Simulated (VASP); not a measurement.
Here is a VASP 6.6.1 calculation.

The input INCAR:

```
PREC     = Accurate       # precision mode
ENCUT    = 520            # plane-wave cutoff, eV
EDIFF    = 1E-8           # SCF threshold, eV
ISMEAR   = 0              # smearing method
SIGMA    = 0.01           # smearing width, eV
LREAL    = False          # projectors in reciprocal space
LASPH    = True           # aspherical terms in the spheres
NELM     = 120            # most SCF steps
ALGO     = Normal         # electronic algorithm
ISIF     = 2              # what is computed and relaxed
LWAVE    = False          # write WAVECAR
LCHARG   = False          # write CHGCAR
GGA      = CA             # functional
LEPSILON = True           # dielectric tensor by DFPT
GGA_COMPAT= False
```

KPOINTS

```
Automatic mesh
0
Gamma
  4 4 6
```

The input POSCAR:

```
SiO2
1.0
    4.1773000000      0.0000000000      0.0000000000
    0.0000000000      4.1773000000      0.0000000000
    0.0000000000      0.0000000000      2.6652000000
Si O
2 4
Direct
    0.0000000000      0.0000000000      0.0000000000
    0.5000000000      0.5000000000      0.5000000000
    0.3059000000      0.3059000000      0.0000000000
    0.1941000000      0.8059000000      0.5000000000
    0.6941000000      0.6941000000      0.0000000000
    0.8059000000      0.1941000000      0.5000000000
```

Potentials or basis: VASP PAW LDA potentials, release 64 (Si, O).

Command:

```sh
$ cat potpaw_LDA.64/Si/POTCAR potpaw_LDA.64/O/POTCAR > POTCAR
$ mpirun -np 1 vasp_std > vasp.out
```

(1) Estimate the electronic dielectric tensor (diagonal).

(2) Predict the Born charges (mean of the diagonal).

(3) What does it give for the band gap on the k mesh?

Results:

(1) 3.37, 3.37, 3.55.

(2) Si +3.87; O -1.94 e.

(3) 5.62 eV.

Time and hardware: the VASP run behind this (6 atoms in its input) took 2.6 min on one MPI rank of Intel Xeon 8481C. The host was shared with other jobs, which can slow a run.
